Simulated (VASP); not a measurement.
# Dy3TaF2 (P6/mmm) in VASP: single point with PBE

Aim: the single point of Dy3TaF2 with PBE.

All numbers are computed with VASP 6.6.1; they aren't measurements. Logs are shortened: lines on timing, memory, paths and dates and some standing lists are left out, and cuts for length are marked.

**1. The cell of the first run**

It takes space group P6/mmm (No. 191, hexagonal). Conventional cell: a = 6.776 Å, b = 6.776 Å, c = 2.916 Å, α = 90.00°, β = 90.00°, γ = 120.00°. Within 3.2 Å of Dy (site symmetry mmm) lie 4 F at 2.44 Å and 2 Dy at 2.92 Å. Ta (site symmetry 6/mmm) has 2 Ta at 2.92 Å and 12 Dy at 3.69 Å and 6 F at 3.91 Å within 4.0 Å. F (site symmetry -6m2) has 6 Dy at 2.44 Å and 2 F at 2.92 Å within 3.2 Å.

The cell was generated, and may not be a known phase.

**2. Single point, PBE**

INCAR reads:

```
SYSTEM = Dy3TaF2
PREC = Accurate ; ENCUT = 800
EDIFF = 1E-6 ; ISMEAR = 0
SIGMA = 0.1 ; LREAL = .FALSE.
LASPH = .TRUE. ; NELM = 300
ALGO = All ; ISIF = 2
LWAVE = .FALSE. ; LCHARG = .FALSE.
GGA = PE ; NBANDS = 52
GGA_COMPAT = .FALSE. ; LMAXMIX = 6
ISEARCH = 1 ; KPAR = 4
```

KPOINTS reads:

```
Automatic mesh
0
G
  6 6 12
  0 0 0
```

POSCAR reads:

```
Dy3TaF2
1.0
    6.7756780740      0.0000000000      0.0000000000
   -3.3878390370      5.8679093400      0.0000000000
    0.0000000000      0.0000000000      2.9158209104
Dy Ta F
3 1 2
Direct
    0.0000000000      0.5000000000      0.0000000000
    0.5000000000      0.0000000000      0.0000000000
    0.5000000000      0.5000000000      0.0000000000
    0.0000000000      0.0000000000      0.5000000000
    0.3333333333      0.6666666667      0.5000000000
    0.6666666667      0.3333333333      0.5000000000
```

Potentials or basis: VASP PAW PBE potentials, release 64 (Dy, Ta_pv, F).

Launch:

```sh
cat potpaw_PBE.64/Dy/POTCAR potpaw_PBE.64/Ta_pv/POTCAR potpaw_PBE.64/F/POTCAR > POTCAR
mpirun -np 4 vasp_std > vasp.out
```

OUTCAR:

```text
SYSTEM = Dy3TaF2
   PREC = Accurate
   ENCUT = 800
   EDIFF = 1E-6
   ISMEAR = 0
   LREAL = .FALSE.
   LASPH = .TRUE.
   NELM = 300
   ISIF = 2
   GGA = PE

 ion  position               nearest neighbor table
   1  0.000  0.500  0.000-   5 2.44   6 2.44   5 2.44   6 2.44   3 3.39   3 3.39   2 3.39   2 3.39

   2  0.500  0.000  0.000-   5 2.44   6 2.44   5 2.44   6 2.44   1 3.39   3 3.39   3 3.39   1 3.39

   3  0.500  0.500  0.000-   5 2.44   6 2.44   5 2.44   6 2.44   1 3.39   1 3.39   2 3.39   2 3.39

   4  0.000  0.000  0.500-
   5  0.333  0.667  0.500-   1 2.44   1 2.44   2 2.44   2 2.44   3 2.44   3 2.44
   6  0.667  0.333  0.500-   1 2.44   1 2.44   2 2.44   2 2.44   3 2.44   3 2.44

  LATTYP: Found a hexagonal cell.
 ALAT       =     6.7756780740
 C/A-ratio  =     0.4303364001

  Lattice vectors:

 A1 = (   6.7756780740,   0.0000000000,   0.0000000000)
 A2 = (  -3.3878390370,   5.8679093400,   0.0000000000)
 A3 = (   0.0000000000,   0.0000000000,   2.9158209104)

Analysis of symmetry for initial positions (statically):
=====================================================================
 Subroutine PRICEL returns:
 Original cell was already a primitive cell.

 Routine SETGRP: Setting up the symmetry group for a
 hexagonal supercell.

 Subroutine GETGRP returns: Found 24 space group operations
 (whereof 24 operations were pure point group operations)
 out of a pool of 24 trial point group operations.

The static configuration has the point symmetry D_6h.

Analysis of symmetry for dynamics (positions and initial velocities):
=====================================================================
 Subroutine PRICEL returns:
 Original cell was already a primitive cell.

 Routine SETGRP: Setting up the symmetry group for a
 hexagonal supercell.

 Subroutine GETGRP returns: Found 24 space group operations
 (whereof 24 operations were pure point group operations)
 out of a pool of 24 trial point group operations.

The dynamic configuration has the point symmetry D_6h.

 Subroutine INISYM returns: Found 24 space group operations
 (whereof 24 operations are pure point group operations),
 and found     1 'primitive' translations

----------------------------------------------------------------------------------------

                                     Primitive cell

  volume of cell :     115.9303

  direct lattice vectors                    reciprocal lattice vectors
     6.775678074  0.000000000  0.000000000     0.147586705  0.085209224  0.000000000
    -3.387839037  5.867909340  0.000000000     0.000000000  0.170418448  0.000000000
     0.000000000  0.000000000  2.915820910     0.000000000  0.000000000  0.342956591

  length of vectors
     6.775678074  6.775678074  2.915820910     0.170418448  0.170418448  0.342956591

  position of ions in fractional coordinates (direct lattice)
     0.000000000  0.500000000  0.000000000
     0.500000000  0.000000000  0.000000000
     0.500000000  0.500000000  0.000000000
     0.000000000  0.000000000  0.500000000
     0.333333333  0.666666667  0.500000000
     0.666666667  0.333333333  0.500000000

  ion indices of the primitive-cell ions
   primitive index   ion index
                 1           1
                 2           2
                 3           3
                 4           4
                 5           5
                 6           6

----------------------------------------------------------------------------------------

 KPOINTS: Automatic mesh

Automatic generation of k-mesh.
 Grid dimensions read from file:
 generate k-points for:    6    6   12

 Generating k-lattice:

  Cartesian coordinates                     Fractional coordinates (reciprocal lattice)
     0.024597784  0.014201537  0.000000000     0.166666667  0.000000000  0.000000000
     0.000000000  0.028403075  0.000000000     0.000000000  0.166666667  0.000000000
     0.000000000  0.000000000  0.028579716     0.000000000  0.000000000  0.083333333

  Length of vectors
     0.028403075  0.028403075  0.028579716

  Shift w.r.t. Gamma in fractional coordinates (k-lattice)
     0.000000000  0.000000000  0.000000000

 Subroutine IBZKPT returns following result:
 ===========================================

 Found     49 irreducible k-points:

 Following reciprocal coordinates:
            Coordinates               Weight
  0.000000  0.000000  0.000000      1.000000
  0.166667  0.000000  0.000000      6.000000
  0.333333  0.000000  0.000000      6.000000
  0.500000  0.000000  0.000000      3.000000
  0.166667  0.166667  0.000000      6.000000
  0.333333  0.166667  0.000000     12.000000
[... 16 lines left out ...]
  0.166667  0.000000  0.250000     12.000000
  0.333333  0.000000  0.250000     12.000000
 [... further k-points ...]
   k-points           NKPTS =     49   k-points in BZ     NKDIM =     49   number of bands    NBANDS=     52
   number of dos      NEDOS =    301   number of ions     NIONS =      6
   total plane-waves  NPLWV = 114688
   dimension x,y,z NGX =    64 NGY =   64 NGZ =   28
   dimension x,y,z NGXF=   128 NGYF=  128 NGZF=   56
   ions per type =               3   1   2
   NGX,Y,Z   is equivalent  to a cutoff of  15.70, 15.70, 15.96 a.u.
   NGXF,Y,Z  is equivalent  to a cutoff of  31.41, 31.41, 31.93 a.u.
 SYSTEM =  Dy3TaF2
   PREC   = accura    normal or accurate (medium, high low for compatibility)
   ISTART =      0    job   : 0-new  1-cont  2-samecut
   ICHARG =      2    charge: 1-file 2-atom 10-const
   ISPIN  =      1    spin polarized calculation?
   LNONCOLLINEAR =      F non collinear calculations
   LSORBIT =      F    spin-orbit coupling
   LASPH  =      T    aspherical Exc in radial PAW
   ENCUT  =  800.0 eV  58.80 Ry    7.67 a.u.  15.63 15.63  6.72*2*pi/ulx,y,z
   NELM   =    300;   NELMIN=  2; NELMDL= -5     # of ELM steps
   EDIFF  = 0.1E-05   stopping-criterion for ELM
   LREAL  =      F    real-space projection
   EDIFFG = 0.1E-04   stopping-criterion for IOM
   NSW    =      0    number of steps for IOM
   IBRION =     -1    ionic relax: 0-MD 1-quasi-New 2-CG
   NFREE  =      0    steps in history (QN), initial steepest desc. (CG)
   ISIF   =      2    stress and relaxation
   ISYM   =      2    0-nonsym 1-usesym 2-fastsym
   POTIM  = 0.5000    time-step for ionic-motion
   TEBEG  =    0.0;   TEEND  =   0.0 temperature during run
   PSTRESS=    0.0 pullay stress
   NELECT =      85.0000    total number of electrons
   NUPDOWN=      -1.0000    fix difference up-down
   EMIN   =  10.00;   EMAX   =-10.00  energy-range for DOS
   EFERMI =   0.00;   METHOD = LEGACY
   ISMEAR =     0;   SIGMA  =   0.10  broadening in eV -4-tet -1-fermi 0-gaus
   EFERMI_NEDOS =   21; number of points for ismear=-14 and -15
   IALGO  =     58    algorithm
   IMIX   =      4    mixing-type and parameters
     AMIX     =   0.40;   BMIX     =  1.00
     AMIX_MAG =   1.60;   BMIX_MAG =  1.00
  volume/ion in A,a.u.               =      19.32       130.39
  Fermi-wavevector in a.u.,A,eV,Ry     =   1.476212  2.789637 29.649851  2.179203
  Thomas-Fermi vector in A             =   2.590767
   LORBIT       =      0    0 simple, 1 ext, 2 COOP (PROOUT), +10 PAW based schemes
   GGA     = PE    functional components
   LHFCALC =     F    Hartree Fock is set to
   AEXX    =    0.0000 exact exchange contribution
   IVDW    =     0    specifies the selected vdW correction
   LEPSILON=     F    determine dielectric tensor
   LRPA    =     F    only Hartree local field effects (RPA)
 non-spin polarized calculation
 Gauss-broadening in eV      SIGMA  =   0.10
  energy-cutoff  :      800.00
  volume of cell :      115.93
 maximum number of plane-waves:      6008
 NGX is ok and might be reduce to    64
   NGX = 31   NGY = 31   NGZ = 13

 number of electron      85.0000008 magnetization

 Free energy of the ion-electron system (eV)
  ---------------------------------------------------
  ext. energy  EPLUGINS =         0.00000000
  ---------------------------------------------------
  free energy    TOTEN  =       -35.14050926 eV

  energy without entropy =      -34.62582000  energy(sigma->0) =      -34.88316463

 E-fermi :   4.0671     XC(G=0): -11.0884

 val. band max:        4.0656621393   @ k =   0.0000   0.0000   0.4167
 cond. band min:       4.0672467276   @ k =   0.3333   0.1667   0.0000
 fundamental gap:      0.0015845883
 Fermi energy:         4.0671342288

 k-point     1 :       0.0000    0.0000    0.0000
  band No.  band energies     occupation
      1     -41.2975      2.00000
      2     -41.2229      2.00000
      3     -41.2229      2.00000
      4     -30.5311      2.00000
      5     -30.5311      2.00000
      6     -30.0117      2.00000
[... 44 lines left out ...]
     51       4.3801      0.00001
     52       5.1467      0.00000

 k-point     2 :       0.1667    0.0000    0.0000
  band No.  band energies     occupation
      1     -41.2931      2.00000
      2     -41.2273      2.00000
      3     -41.2229      2.00000
      4     -30.5310      2.00000
      5     -30.5310      2.00000
      6     -30.0117      2.00000
[... 44 lines left out ...]
     51       4.4348      0.00000
     52       4.7204      0.00000

 k-point     3 :       0.3333    0.0000    0.0000
  band No.  band energies     occupation
      1     -41.2819      2.00000
      2     -41.2388      2.00000
      3     -41.2229      2.00000
      4     -30.5310      2.00000
      5     -30.5307      2.00000
      6     -30.0117      2.00000
[... 44 lines left out ...]
     51       4.5391      0.00000
     52       4.5981      0.00000
[... 1046 lines left out ...]
 k-point    23 :       0.1667    0.0000    0.2500
  band No.  band energies     occupation
      1     -41.1810      2.00000
      2     -41.1209      2.00000
      3     -41.1168      2.00000
      4     -30.4978      2.00000
      5     -30.4978      2.00000
      6     -30.3310      2.00000
[... 44 lines left out ...]
     51       5.6949      0.00000
     52       5.7078      0.00000

 k-point    24 :       0.3333    0.0000    0.2500
  band No.  band energies     occupation
      1     -41.1707      2.00000
      2     -41.1313      2.00000
      3     -41.1168      2.00000
      4     -30.4978      2.00000
      5     -30.4977      2.00000
      6     -30.3311      2.00000
[... 44 lines left out ...]
     51       5.8471      0.00000
     52       5.8487      0.00000

 [... further k-points ...]

------------------------ aborting loop because EDIFF is reached ----------------------------------------

  FORCE on cell =-STRESS in cart. coord.  units (eV):
  Direction    XX          YY          ZZ          XY          YZ          ZX
  --------------------------------------------------------------------------------------
  -------------------------------------------------------------------------------------
  Total       -0.0426090     -0.0426090     -0.8924995      0.0000000      0.0000000      0.0000000
  in kB       -0.5888642     -0.5888642    -12.3345000      0.0000000      0.0000000      0.0000000
  external PRESSURE =      -4.5040761 kB  Pullay stress =       0.0000000 kB

 VOLUME and BASIS-vectors are now :
 -----------------------------------------------------------------------------
  energy-cutoff  :      800.00
  volume of cell :      115.93
      direct lattice vectors                 reciprocal lattice vectors
     6.775678074  0.000000000  0.000000000     0.147586705  0.085209224  0.000000000
    -3.387839037  5.867909340  0.000000000     0.000000000  0.170418448  0.000000000
     0.000000000  0.000000000  2.915820910     0.000000000  0.000000000  0.342956591

 POSITION                                       TOTAL-FORCE (eV/Angst)
 -----------------------------------------------------------------------------------
     -1.69392      2.93395      0.00000        -0.000000      0.000000     -0.000000
      3.38784      0.00000      0.00000        -0.000000      0.000000     -0.000000
      1.69392      2.93395      0.00000        -0.000000      0.000000     -0.000000
      0.00000      0.00000      1.45791        -0.000000      0.000000     -0.000000
     -0.00000      3.91194      1.45791         0.000000      0.000000      0.000000
      3.38784      1.95597      1.45791        -0.000000     -0.000000     -0.000000
 -----------------------------------------------------------------------------------
    total drift:                               -0.000000      0.000000      0.000000

  FREE ENERGIE OF THE ION-ELECTRON SYSTEM (eV)
  ---------------------------------------------------
  free  energy   TOTEN  =       -35.1405092591 eV

  energy  without entropy=      -34.6258041816  energy(sigma->0) =      -34.88315672
```

It took 22 min on 4 MPI ranks of Intel Xeon Platinum 8375C at 2.90GHz (Ice Lake), shared host; peak memory 1.2 GiB.

What came out:

```yaml
Free_energy: -35.1405 eV
Pressure: -0.5 GPa
Band_gap_on_the_k_mesh: zero (an odd number of electrons rules out a gap without spin polarisation)
```

Levels at points of the mesh, in eV from the Fermi level:
```tsv
k point	band 39	band 40	band 41	band 42	band 43	band 44	band 45	band 46	band 47	band 48
(0.00, 0.00, 0.00)	-0.07	-0.04	-0.04	-0.02	-0.02	0.01	0.03	0.03	0.16	0.16
(0.50, 0.00, 0.00)	-0.06	-0.04	-0.03	-0.03	-0.01	0.00	0.01	0.03	0.09	0.15
(0.00, 0.00, 0.50)	-0.05	-0.05	0.00	0.02	0.05	0.05	0.14	0.14	0.14	0.16
(0.50, 0.00, 0.50)	-0.04	-0.01	0.01	0.01	0.05	0.07	0.09	0.13	0.14	0.16
```

Caveat: spin-orbit coupling is left out, which moves the levels of the heavy elements; the run has no spin polarisation; semilocal functionals describe open f shells poorly, which spoils levels, moments and volumes.
